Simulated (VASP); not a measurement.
# Mg32Si13Ge3 (P1) in VASP: notebook, part 2 of 2

VASP 6.6.1.

### 3 Single point, r2SCAN

POSCAR

```
Mg32Si13Ge3
1.0
   12.6638750000      0.0000000000      0.0000000000
    0.0000000000     12.6638750000      0.0000000000
    0.0000000000      0.0000000000     12.6638750000
Mg Si Ge
64 26 6
Direct
    0.3758280000      0.1256270000      0.1249110000
    0.3755710000      0.1255180000      0.6246110000
    0.3754540000      0.6252220000      0.1250750000
    0.3755740000      0.6255690000      0.6246790000
    0.8753330000      0.1248510000      0.1250850000
    0.8755560000      0.1254880000      0.6248350000
    0.8756490000      0.6252720000      0.1246010000
    0.8756880000      0.6256990000      0.6246110000
    0.1254420000      0.3752330000      0.1252150000
    0.1250510000      0.3749490000      0.6248400000
    0.1248600000      0.8746320000      0.1246720000
    0.1251710000      0.8749210000      0.6245870000
    0.6249990000      0.3748720000      0.1246520000
    0.6250190000      0.3748480000      0.6247060000
    0.6256690000      0.8753050000      0.1249320000
    0.6252530000      0.8751040000      0.6246820000
    0.1251430000      0.1253710000      0.3751890000
    0.1250530000      0.1256070000      0.8753500000
    0.1255210000      0.6249220000      0.3748240000
    0.1250180000      0.6254980000      0.8752130000
    0.6255420000      0.1251140000      0.3749040000
    0.6249750000      0.1254410000      0.8753830000
    0.6251340000      0.6253960000      0.3749920000
    0.6251110000      0.6255840000      0.8750400000
    0.1251090000      0.1250220000      0.1245460000
    0.1246250000      0.1255680000      0.6246300000
    0.1254370000      0.6247800000      0.1248350000
    0.1250590000      0.6253720000      0.6244220000
    0.6253030000      0.1249970000      0.1251770000
    0.6249160000      0.1254060000      0.6245710000
    0.6250880000      0.6254010000      0.1244280000
    0.6249280000      0.6255400000      0.6243650000
    0.3752520000      0.3753440000      0.3750230000
    0.3755380000      0.3749260000      0.8753380000
    0.3756830000      0.8749610000      0.3752530000
    0.3756160000      0.8749160000      0.8752040000
    0.8758480000      0.3747080000      0.3750470000
    0.8754520000      0.3749380000      0.8752470000
    0.8752550000      0.8750670000      0.3747740000
    0.8755040000      0.8748260000      0.8750850000
    0.3752860000      0.3754620000      0.1249640000
    0.3753430000      0.3749360000      0.6245340000
    0.3755160000      0.8749160000      0.1245730000
    0.3756250000      0.8748650000      0.6245170000
    0.8755570000      0.3745640000      0.1244880000
    0.8755220000      0.3748940000      0.6244220000
    0.8751860000      0.8750790000      0.1247830000
    0.8754480000      0.8749880000      0.6244630000
    0.3755990000      0.1254520000      0.3749870000
    0.3754510000      0.1252580000      0.8750970000
    0.3753490000      0.6250130000      0.3746570000
    0.3753190000      0.6253010000      0.8749680000
    0.8752760000      0.1249760000      0.3747170000
    0.8754060000      0.1252840000      0.8751780000
    0.8755480000      0.6252280000      0.3749760000
    0.8755870000      0.6254770000      0.8749330000
    0.1253730000      0.3751280000      0.3747730000
    0.1250460000      0.3748910000      0.8753210000
    0.1248810000      0.8745980000      0.3749340000
    0.1249320000      0.8747970000      0.8749530000
    0.6251290000      0.3748750000      0.3751720000
    0.6247980000      0.3748360000      0.8751560000
    0.6253360000      0.8752150000      0.3748050000
    0.6250730000      0.8749990000      0.8751360000
    0.0001730000      0.0000310000      0.9998420000
    0.0001780000      0.0000980000      0.4998500000
    0.0002630000      0.5000810000      0.9999460000
    0.0003770000      0.5000660000      0.4997200000
    0.5004010000      0.0001500000      0.0000620000
    0.5004170000      0.0002160000      0.4997240000
    0.5003140000      0.5002210000      0.9999290000
    0.5002600000      0.5001380000      0.4999110000
    0.2503950000      0.2502230000      0.0001200000
    0.2501800000      0.2501140000      0.4998860000
    0.2503170000      0.7499870000      0.9999830000
    0.2503850000      0.7500320000      0.4997760000
    0.7502750000      0.2499300000      0.0000720000
    0.7504230000      0.2500230000      0.4999020000
    0.7504500000      0.7501210000      0.9998300000
    0.7502900000      0.7501740000      0.4996800000
    0.2503680000      0.5001340000      0.2499060000
    0.7504030000      0.0000740000      0.2499920000
    0.0004630000      0.2500390000      0.2498070000
    0.0001180000      0.2502490000      0.7500350000
    0.0002420000      0.7499770000      0.2497900000
    0.0003320000      0.7501420000      0.7496560000
    0.5003240000      0.2503810000      0.2500390000
    0.5002080000      0.2501090000      0.7498290000
    0.5004890000      0.7502300000      0.2497710000
    0.5003150000      0.7503360000      0.7499160000
    0.2503150000      0.9999700000      0.2498390000
    0.2501430000      0.0001730000      0.7498220000
    0.2501620000      0.5001540000      0.7499340000
    0.7502240000      0.0002000000      0.7498690000
    0.7503600000      0.5000060000      0.2497640000
    0.7502540000      0.5001650000      0.7498320000
```

INCAR.step1

```
SYSTEM = Mg32Si13Ge3
PREC = Accurate
ENCUT = 600
ISMEAR = -1
SIGMA = 0.05
LREAL = Auto
LASPH = .TRUE.
NELM = 120
NBANDS = 212
ISYM = -1
GGA = PE
ALGO = Normal
EDIFF = 1E-5
LWAVE = .TRUE.
LCHARG = .FALSE.
GGA_COMPAT = .FALSE.
KPAR = 1
```

INCAR.step2

```
SYSTEM = Mg32Si13Ge3
PREC = Accurate
ENCUT = 600
EDIFF = 1E-6
ISMEAR = -1
SIGMA = 0.05
LREAL = Auto
LASPH = .TRUE.
NELM = 120
ALGO = Normal
ISIF = 2
LWAVE = .FALSE.
LCHARG = .FALSE.
METAGGA = R2SCAN
LMIXTAU = .TRUE.
NBANDS = 212
ISYM = -1
ISTART = 1
GGA_COMPAT = .FALSE.
KPAR = 1
```

KPOINTS

```
explicit points
1
Reciprocal
  0.25000000   0.25000000   0.25000000 1
```

Potentials or basis: VASP PAW PBE potentials, release 64 (Mg, Si, Ge_d).

The run is started by

```console
cat potpaw_PBE.64/Mg/POTCAR potpaw_PBE.64/Si/POTCAR potpaw_PBE.64/Ge_d/POTCAR > POTCAR
cp INCAR.step1 INCAR
mpirun -np 4 vasp_std > vasp.out
cp INCAR.step2 INCAR
mpirun -np 4 vasp_std > vasp.out
```

Run time: 12 min. Hardware: 4 MPI ranks of Intel Xeon 6975P-C (Granite Rapids), shared host; peak memory 0.95 GiB.

The run converged. Its results:

* Free energy: -599.2063 eV
* Pressure: 0.1 GPa
* Largest force: 0.026 eV/Å
* Band gap on the k mesh: 0.87 eV

Forces on the atoms (eV/Å):
```
Mg  -0.009 -0.005  0.004
Mg  -0.005 -0.005  0.009
Mg  -0.004  0.000  0.000
Mg  -0.002 -0.010  0.010
Mg   0.000  0.008  0.002
Mg  -0.005 -0.006  0.003
Mg   0.000  0.001  0.012
Mg  -0.006 -0.014  0.004
Mg   0.009  0.003 -0.004
Mg   0.010  0.013  0.004
Mg   0.020  0.015  0.006
Mg   0.007  0.013  0.004
Mg   0.016  0.012  0.012
Mg   0.012  0.014  0.009
Mg   0.000  0.005  0.008
Mg   0.006  0.007  0.006
Mg   0.011 -0.005 -0.004
Mg   0.009 -0.005 -0.008
Mg   0.005  0.007 -0.002
Mg   0.013 -0.007 -0.004
Mg   0.006  0.005  0.001
Mg   0.016 -0.001 -0.009
Mg   0.010 -0.001 -0.002
Mg   0.007 -0.005  0.000
Mg   0.001  0.000  0.005
Mg   0.013 -0.018  0.002
Mg  -0.003  0.000  0.002
Mg   0.004 -0.017  0.005
Mg   0.004 -0.005 -0.006
Mg   0.008 -0.014  0.004
Mg   0.004 -0.013  0.007
Mg   0.005 -0.015  0.009
Mg   0.001  0.004 -0.002
Mg  -0.002  0.013 -0.010
Mg  -0.003  0.008 -0.011
Mg  -0.004  0.011  0.000
Mg  -0.010  0.016 -0.003
Mg   0.000  0.010 -0.004
Mg   0.003  0.013  0.003
Mg   0.002  0.019 -0.005
Mg  -0.010 -0.010  0.000
Mg  -0.009  0.002  0.008
Mg  -0.008 -0.002  0.004
Mg  -0.011  0.005  0.003
Mg  -0.011  0.006  0.008
Mg  -0.010  0.004  0.008
Mg  -0.005 -0.002  0.004
Mg  -0.010  0.001  0.003
Mg  -0.013 -0.011 -0.006
Mg  -0.007 -0.005 -0.007
Mg  -0.008 -0.003 -0.002
Mg  -0.002 -0.009 -0.003
Mg  -0.006 -0.008  0.000
Mg  -0.011 -0.010 -0.010
Mg  -0.010 -0.010 -0.009
Mg  -0.008 -0.019 -0.007
Mg   0.003 -0.003 -0.003
Mg   0.000  0.003 -0.014
Mg   0.006  0.008 -0.005
Mg   0.005  0.003 -0.003
Mg   0.002  0.001 -0.012
Mg   0.011  0.000 -0.013
Mg   0.002 -0.002 -0.009
Mg   0.002  0.000 -0.010
Si   0.003 -0.001  0.005
Si   0.004 -0.001 -0.005
Si   0.006  0.000 -0.001
Si   0.000  0.005  0.006
Si  -0.006  0.000 -0.004
Si  -0.004 -0.002  0.007
Si  -0.010 -0.001 -0.003
Si  -0.002  0.003 -0.005
Si  -0.004 -0.004 -0.005
Si   0.004  0.008 -0.004
Si  -0.004  0.005 -0.003
Si  -0.004  0.003 -0.001
Si  -0.006  0.004 -0.004
Si  -0.009  0.004 -0.006
Si  -0.010  0.004  0.003
Si  -0.001  0.002  0.007
Si  -0.001  0.000  0.001
Si  -0.007  0.000 -0.007
Si  -0.008 -0.005  0.004
Si   0.008 -0.003 -0.001
Si   0.002 -0.001  0.004
Si  -0.003  0.003  0.012
Si   0.000 -0.014 -0.002
Si  -0.001  0.003  0.008
Si  -0.009 -0.004  0.007
Si  -0.002 -0.010 -0.004
Ge   0.000  0.006  0.004
Ge   0.009  0.002  0.003
Ge   0.008  0.001 -0.003
Ge   0.003  0.000  0.004
Ge  -0.001  0.001  0.004
Ge   0.000  0.003 -0.002
```

Stress tensor (GPa, compression positive):
```
 0.05 -0.37 -0.38
-0.37  0.05 -0.37
-0.38 -0.37  0.05
```

Levels at points of the mesh, in eV from the valence-band top:
| k point | band 154 | band 155 | band 156 | band 157 | band 158 | band 159 | band 160 | band 161 | band 162 | band 163 |
| --- | --- | --- | --- | --- | --- | --- | --- | --- | --- | --- |
| (0.25, 0.25, 0.25) | -0.28 | -0.28 | -0.27 | 0.00 | 0.00 | 0.87 | 0.97 | 0.97 | 1.59 | 1.60 |

Caveat: the PAW data sets were made with another functional, which shifts forces and pressure a little; a shifted mesh leaves out Γ, where band edges can lie. A k mesh can miss the band edges.
